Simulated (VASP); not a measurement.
Write the native input for VASP 6.6.1 that does the following.

| Quantity | Value |
| --- | --- |
| Task | single point |
| Functional | LDA |
| Potentials or basis | VASP PAW LDA potentials, release 64 (Ga_d, P) |
| Cutoff | 500 eV |
| k mesh | 10 × 10 × 10 |
| Occupations | gaussian, width 0.02 eV |
| Spin | no spin polarisation |
| Dipole correction | no |
| Further INCAR settings | ALGO = Normal; EDIFF = 1e-06; NBANDS = 16 |

The structure of GaP lies in POSCAR:

```
GaP
1.0
    0.0000000000      2.6957342451      2.6957342451
    2.6957342451      0.0000000000      2.6957342451
    2.6957342451      2.6957342451      0.0000000000
Ga P
1 1
Direct
    0.0000000000      0.0000000000      0.0000000000
    0.2500000000      0.2500000000      0.2500000000
```

One way to write it, as run:

INCAR

```
ALGO = Normal ; EDIFF = 1E-6
ENCUT = 500 ; GGA = CA
GGA_COMPAT = False ; ISIF = 2
ISMEAR = 0 ; LASPH = True
LCHARG = True ; LELF = True
LREAL = False ; LVHAR = True
LWAVE = False ; NBANDS = 16
NELM = 120 ; PREC = Accurate
SIGMA = 0.02
```

KPOINTS

```
k-points
0
Gamma
  10 10 10
```

Potentials or basis: VASP PAW LDA potentials, release 64 (Ga_d, P).

The run is started by

```sh
$ cat potpaw_LDA.64/Ga_d/POTCAR potpaw_LDA.64/P/POTCAR > POTCAR
$ mpirun -np 1 vasp_std > vasp.out
```

Results of the run:

```json
{
  "Pressure": "0.1 GPa",
  "Band gap on the k mesh": "1.40 eV (least direct gap 1.91 eV)"
}
```

Run time: 20 s on 1 thread of Intel Xeon 8481C (shared host), peak memory 0.15 GiB.
